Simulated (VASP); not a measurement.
# P (Pm-3m) in VASP: single point with r2SCAN

Aim: the single point of P with r2SCAN.

Program: VASP 6.6.1. These are calculated values, not measurements. Logs are shortened: lines on timing, memory, paths and dates and some standing lists are left out, and cuts for length are marked.

## 1. The cell of the first run

Symmetry: Pm-3m, No. 221, cubic system. The conventional cell has a = 2.438 Å, b = 2.438 Å, c = 2.438 Å, α = 90.00°, β = 90.00°, γ = 90.00°. P (site symmetry m-3m) has 6 P at 2.44 Å within 3.2 Å.

This isn't the form of P at room conditions, which is orthorhombic.

## 2. Single point, r2SCAN

POSCAR reads:

```
P
1.0
    2.4375025147      0.0000000000      0.0000000000
    0.0000000000      2.4375025147      0.0000000000
    0.0000000000      0.0000000000      2.4375025147
P
1
Direct
    0.0000000000      0.0000000000      0.0000000000
```

INCAR.step1 reads:

```
PREC = Accurate ; ENCUT = 550
ISMEAR = -1 ; SIGMA = 0.02
LREAL = F ; LASPH = T
NELM = 120 ; NBANDS = 8
GGA = PE ; ALGO = Normal
EDIFF = 1E-5 ; LWAVE = T
LCHARG = F ; GGA_COMPAT = F
```

INCAR.step2 reads:

```
PREC = Accurate ; ENCUT = 550
EDIFF = 1E-6 ; ISMEAR = -1
SIGMA = 0.02 ; LREAL = F
LASPH = T ; NELM = 120
ALGO = Normal ; ISIF = 2
LWAVE = F ; LCHARG = F
METAGGA = R2SCAN ; LMIXTAU = T
NBANDS = 8 ; ISTART = 1
GGA_COMPAT = F
```

KPOINTS reads:

```
Automatic mesh
0
Gamma
  18 18 18
```

Potentials or basis: VASP PAW PBE potentials, release 64 (P).

Launch:

```
cat potpaw_PBE.64/P/POTCAR > POTCAR
cp INCAR.step1 INCAR
mpirun -np 1 vasp_std > vasp.out
cp INCAR.step2 INCAR
mpirun -np 1 vasp_std > vasp.out
```

OUTCAR:

```text
PREC = Accurate
   ENCUT = 550
   EDIFF = 1E-6
   ISMEAR = -1
   LREAL = F
   LASPH = T
   NELM = 120
   ISIF = 2
   METAGGA = R2SCAN
   ISTART = 1

 ion  position               nearest neighbor table
   1  0.000  0.000  0.000-

  LATTYP: Found a simple cubic cell.
 ALAT       =     2.4375025147

  Lattice vectors:

 A1 = (   2.4375025147,   0.0000000000,   0.0000000000)
 A2 = (   0.0000000000,   2.4375025147,   0.0000000000)
 A3 = (   0.0000000000,   0.0000000000,   2.4375025147)

Analysis of symmetry for initial positions (statically):
=====================================================================
 Subroutine PRICEL returns:
 Original cell was already a primitive cell.

 Routine SETGRP: Setting up the symmetry group for a
 simple cubic supercell.

 Subroutine GETGRP returns: Found 48 space group operations
 (whereof 48 operations were pure point group operations)
 out of a pool of 48 trial point group operations.

The static configuration has the point symmetry O_h .

Analysis of symmetry for dynamics (positions and initial velocities):
=====================================================================
 Subroutine PRICEL returns:
 Original cell was already a primitive cell.

 Routine SETGRP: Setting up the symmetry group for a
 simple cubic supercell.

 Subroutine GETGRP returns: Found 48 space group operations
 (whereof 48 operations were pure point group operations)
 out of a pool of 48 trial point group operations.

The dynamic configuration has the point symmetry O_h .

 Subroutine INISYM returns: Found 48 space group operations
 (whereof 48 operations are pure point group operations),
 and found     1 'primitive' translations

----------------------------------------------------------------------------------------

                                     Primitive cell

  volume of cell :      14.4822

  direct lattice vectors                    reciprocal lattice vectors
     2.437502515  0.000000000  0.000000000     0.410255987  0.000000000  0.000000000
     0.000000000  2.437502515  0.000000000     0.000000000  0.410255987  0.000000000
     0.000000000  0.000000000  2.437502515     0.000000000  0.000000000  0.410255987

  length of vectors
     2.437502515  2.437502515  2.437502515     0.410255987  0.410255987  0.410255987

  position of ions in fractional coordinates (direct lattice)
     0.000000000  0.000000000  0.000000000

  ion indices of the primitive-cell ions
   primitive index   ion index
                 1           1

----------------------------------------------------------------------------------------

 KPOINTS: Automatic mesh

Automatic generation of k-mesh.
 Grid dimensions read from file:
 generate k-points for:   18   18   18

 Generating k-lattice:

  Cartesian coordinates                     Fractional coordinates (reciprocal lattice)
     0.022791999  0.000000000  0.000000000     0.055555556  0.000000000  0.000000000
     0.000000000  0.022791999  0.000000000     0.000000000  0.055555556  0.000000000
     0.000000000  0.000000000  0.022791999     0.000000000  0.000000000  0.055555556

  Length of vectors
     0.022791999  0.022791999  0.022791999

  Shift w.r.t. Gamma in fractional coordinates (k-lattice)
     0.000000000  0.000000000  0.000000000

 Subroutine IBZKPT returns following result:
 ===========================================

 Found    220 irreducible k-points:

 Following reciprocal coordinates:
            Coordinates               Weight
  0.000000  0.000000  0.000000      1.000000
  0.055556  0.000000  0.000000      6.000000
  0.111111  0.000000  0.000000      6.000000
  0.166667  0.000000  0.000000      6.000000
  0.222222  0.000000  0.000000      6.000000
  0.277778  0.000000  0.000000      6.000000
[... 16 lines left out ...]
  0.277778  0.111111  0.000000     24.000000
  0.333333  0.111111  0.000000     24.000000
 [... further k-points ...]
   k-points           NKPTS =    220   k-points in BZ     NKDIM =    220   number of bands    NBANDS=      8
   number of dos      NEDOS =    301   number of ions     NIONS =      1
   total plane-waves  NPLWV =   8000
   dimension x,y,z NGX =    20 NGY =   20 NGZ =   20
   dimension x,y,z NGXF=    40 NGYF=   40 NGZF=   40
   ions per type =               1
   NGX,Y,Z   is equivalent  to a cutoff of  13.64, 13.64, 13.64 a.u.
   NGXF,Y,Z  is equivalent  to a cutoff of  27.28, 27.28, 27.28 a.u.
 SYSTEM =  unknown system
   PREC   = accura    normal or accurate (medium, high low for compatibility)
   ISTART =      1    job   : 0-new  1-cont  2-samecut
   ICHARG =      0    charge: 1-file 2-atom 10-const
   ISPIN  =      1    spin polarized calculation?
   LNONCOLLINEAR =      F non collinear calculations
   LSORBIT =      F    spin-orbit coupling
   LASPH  =      T    aspherical Exc in radial PAW
   ENCUT  =  550.0 eV  40.42 Ry    6.36 a.u.   4.66  4.66  4.66*2*pi/ulx,y,z
   NELM   =    120;   NELMIN=  2; NELMDL=  0     # of ELM steps
   EDIFF  = 0.1E-05   stopping-criterion for ELM
   LREAL  =      F    real-space projection
   EDIFFG = 0.1E-04   stopping-criterion for IOM
   NSW    =      0    number of steps for IOM
   IBRION =     -1    ionic relax: 0-MD 1-quasi-New 2-CG
   NFREE  =      0    steps in history (QN), initial steepest desc. (CG)
   ISIF   =      2    stress and relaxation
   ISYM   =      2    0-nonsym 1-usesym 2-fastsym
   POTIM  = 0.5000    time-step for ionic-motion
   TEBEG  =    0.0;   TEEND  =   0.0 temperature during run
   PSTRESS=    0.0 pullay stress
   NELECT =       5.0000    total number of electrons
   NUPDOWN=      -1.0000    fix difference up-down
   EMIN   =  10.00;   EMAX   =-10.00  energy-range for DOS
   EFERMI =   0.00;   METHOD = LEGACY
   ISMEAR =    -1;   SIGMA  =   0.02  broadening in eV -4-tet -1-fermi 0-gaus
   EFERMI_NEDOS =   21; number of points for ismear=-14 and -15
   IALGO  =     38    algorithm
   IMIX   =      4    mixing-type and parameters
     AMIX     =   0.40;   BMIX     =  1.00
     AMIX_MAG =   1.60;   BMIX_MAG =  1.00
  volume/ion in A,a.u.               =      14.48        97.73
  Fermi-wavevector in a.u.,A,eV,Ry     =   1.148470  2.170294 17.945866  1.318984
  Thomas-Fermi vector in A             =   2.285145
   LORBIT       =      0    0 simple, 1 ext, 2 COOP (PROOUT), +10 PAW based schemes
   METAGGA = R2SCAN    functional components
   LHFCALC =     F    Hartree Fock is set to
   AEXX    =    0.0000 exact exchange contribution
   IVDW    =     0    specifies the selected vdW correction
   LEPSILON=     F    determine dielectric tensor
   LRPA    =     F    only Hartree local field effects (RPA)
 non-spin polarized calculation
  energy-cutoff  :      550.00
  volume of cell :       14.48
 maximum number of plane-waves:       445
 NGX is ok and might be reduce to    20

 number of electron       5.0000001 magnetization

 Free energy of the ion-electron system (eV)
  ---------------------------------------------------
  ext. energy  EPLUGINS =         0.00000000
  ---------------------------------------------------
  free energy    TOTEN  =        -8.80823659 eV

  energy without entropy =       -8.80756621  energy(sigma->0) =       -8.80790140

 E-fermi :   9.5896     XC(G=0): -11.8974

 val. band max:        9.5760532551   @ k =   0.1667   0.1667   0.1111
 cond. band min:       9.6104120830   @ k =   0.1667   0.1111   0.0556
 fundamental gap:      0.0343588279
 Fermi energy:         9.5895577904

 k-point     1 :       0.0000    0.0000    0.0000
  band No.  band energies     occupation
      1      -7.7077      2.00000
      2      15.0421      0.00000
      3      15.0421      0.00000
      4      15.0421      0.00000
      5      16.8400      0.00000
      6      16.8400      0.00000
      7      25.3332      0.00000
      8      35.6560      0.00000

 k-point     2 :       0.0556    0.0000    0.0000
  band No.  band energies     occupation
      1      -7.6334      2.00000
      2      13.5738      0.00000
      3      15.1015      0.00000
      4      15.1015      0.00000
      5      16.8986      0.00000
      6      18.2327      0.00000
      7      25.5736      0.00000
      8      35.0619      0.00000

 k-point     3 :       0.1111    0.0000    0.0000
  band No.  band energies     occupation
      1      -7.4109      2.00000
      2      11.4856      0.00000
      3      15.2783      0.00000
      4      15.2783      0.00000
      5      17.0719      0.00000
      6      20.0463      0.00000
      7      26.3297      0.00000
      8      33.6622      0.00000

 k-point     4 :       0.1667    0.0000    0.0000
  band No.  band energies     occupation
      1      -7.0426      2.00000
      2       9.4068      1.99978
      3      15.5679      0.00000
      4      15.5679      0.00000
      5      17.3521      0.00000
      6      21.5779      0.00000
      7      27.6233      0.00000
      8      31.9734      0.00000

 k-point     5 :       0.2222    0.0000    0.0000
  band No.  band energies     occupation
      1      -6.5330      2.00000
      2       7.4119      2.00000
      3      15.9610      0.00000
      4      15.9610      0.00000
      5      17.7242      0.00000
      6      22.8072      0.00000
      7      29.2622      0.00000
      8      30.2565      0.00000

 k-point     6 :       0.2778    0.0000    0.0000
  band No.  band energies     occupation
      1      -5.8906      2.00000
      2       5.5354      2.00000
      3      16.4402      0.00000
      4      16.4402      0.00000
      5      18.1628      0.00000
      6      23.8709      0.00000
      7      28.6341      0.00000
      8      28.6341      0.00000

 k-point     7 :       0.3333    0.0000    0.0000
  band No.  band energies     occupation
      1      -5.1334      2.00000
      2       3.8085      2.00000
      3      16.9733      0.00000
      4      16.9733      0.00000
      5      18.6273      0.00000
      6      24.8928      0.00000
      7      27.1853      0.00000
      8      27.1853      0.00000
[... 133 lines left out ...]
 k-point    20 :       0.1111    0.1111    0.0000
  band No.  band energies     occupation
      1      -7.1143      2.00000
      2      11.2096      0.00000
      3      12.4031      0.00000
      4      15.5138      0.00000
      5      18.9080      0.00000
      6      21.7332      0.00000
      7      26.9243      0.00000
      8      31.6035      0.00000

 k-point    21 :       0.1667    0.1111    0.0000
  band No.  band energies     occupation
      1      -6.7462      2.00000
      2       9.5585      1.65094
      3      12.3019      0.00000
      4      15.8025      0.00000
      5      19.4084      0.00000
      6      23.2426      0.00000
      7      27.5224      0.00000
      8      30.2884      0.00000

 k-point    22 :       0.2222    0.1111    0.0000
  band No.  band energies     occupation
      1      -6.2368      2.00000
      2       7.6331      2.00000
      3      12.6583      0.00000
      4      16.1943      0.00000
      5      19.8742      0.00000
      6      24.4184      0.00000
      7      27.2276      0.00000
      8      30.4038      0.00000

 k-point    23 :       0.2778    0.1111    0.0000
  band No.  band energies     occupation
      1      -5.5947      2.00000
      2       5.7818      2.00000
      3      13.1464      0.00000
      4      16.6717      0.00000
      5      20.3708      0.00000
      6      24.7733      0.00000
      7      26.5720      0.00000
      8      28.8502      0.00000

 k-point    24 :       0.3333    0.1111    0.0000
  band No.  band energies     occupation
      1      -4.8375      2.00000
      2       4.0670      2.00000
      3      13.7034      0.00000
      4      17.2025      0.00000
      5      20.8789      0.00000
      6      23.8606      0.00000
      7      27.0380      0.00000
      8      27.4074      0.00000

 [... further k-points ...]

------------------------ aborting loop because EDIFF is reached ----------------------------------------

  FORCE on cell =-STRESS in cart. coord.  units (eV):
  Direction    XX          YY          ZZ          XY          YZ          ZX
  --------------------------------------------------------------------------------------
  -------------------------------------------------------------------------------------
  Total       -0.0378778     -0.0378778     -0.0378778     -0.0000000     -0.0000000     -0.0000000
  in kB       -4.1904484     -4.1904484     -4.1904484     -0.0000000     -0.0000000     -0.0000000
  external PRESSURE =      -4.1904484 kB  Pullay stress =       0.0000000 kB

 VOLUME and BASIS-vectors are now :
 -----------------------------------------------------------------------------
  energy-cutoff  :      550.00
  volume of cell :       14.48
      direct lattice vectors                 reciprocal lattice vectors
     2.437502515  0.000000000  0.000000000     0.410255987  0.000000000  0.000000000
     0.000000000  2.437502515  0.000000000     0.000000000  0.410255987  0.000000000
     0.000000000  0.000000000  2.437502515     0.000000000  0.000000000  0.410255987

 POSITION                                       TOTAL-FORCE (eV/Angst)
 -----------------------------------------------------------------------------------
      0.00000      0.00000      0.00000         0.000000      0.000000      0.000000
 -----------------------------------------------------------------------------------
    total drift:                               -0.000000     -0.000000      0.000000

  FREE ENERGIE OF THE ION-ELECTRON SYSTEM (eV)
  ---------------------------------------------------
  free  energy   TOTEN  =        -8.8082365944 eV

  energy  without entropy=       -8.8075662136  energy(sigma->0) =       -8.80790140
```

Run time: 2 min. Hardware: 1 thread of Intel Xeon 8481C, shared host; peak memory 0.14 GiB.

Results:

* Free energy: -8.8082 eV
* Pressure: -0.4 GPa
* Band gap on the k mesh: zero (an odd number of electrons rules out a gap without spin polarisation)

Caveat: the PAW data sets were made with another functional, which shifts forces and pressure a little; an odd number of electrons without spin polarisation forces a metal; a magnetic or distorted state may lie lower.

The gap in the log of VASP goes by the Fermi energy; the results here count the filled bands.